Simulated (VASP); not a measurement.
NaGa:

```xyz
4
Lattice="2.9173 -4.2979 0.0000 2.9173 4.2979 0.0000 0.0000 0.0000 4.4988" Properties=species:S:1:pos:R:3 pbc="T T T"
Na    2.9172   -1.5007    1.1247
Na    2.9173    1.5007    3.3741
Ga    2.9173    3.8456    1.1247
Ga    2.9173   -3.8456    3.3741
```

Base run:

```yaml
Program: VASP 6.6.1
Functional: BLYP
Potentials_or_basis: VASP PAW PBE potentials, release 64 (Na_pv, Ga_d)
Cutoff: 500 eV
k_mesh: 5 × 5 × 5
Occupations: fermi-dirac, width 0.1 eV
Spin: no spin polarisation
```

Its results: band gap on the k mesh zero (bands 20 and 21 overlap by 0.81 eV); pressure 1.0 GPa; largest force 0.221 eV/Å.

Q: The run is repeated on the same cell with these changes: functional from BLYP to LDA; potentials or basis from VASP PAW PBE potentials, release 64 (Na_pv, Ga_d) to VASP PAW LDA potentials, release 64 (Na_pv, Ga_d). What comes out?

A: Band gap on the k mesh zero (bands 20 and 21 overlap by 0.88 eV); pressure -2.2 GPa; largest force 0.100 eV/Å.

Caveats: the PAW data sets were made with another functional, which shifts forces and pressure a little (at least some runs).

Wall time of the runs with 4 atoms in the input: LDA single point, 28 s; BLYP single point, 50 s. They ran on one MPI rank of Intel Xeon 8481C. Launch command: `mpirun -np 1 vasp_std > vasp.out`. The times give a sense of scale, and aren't a controlled comparison. The hosts were shared, so the times are rough.
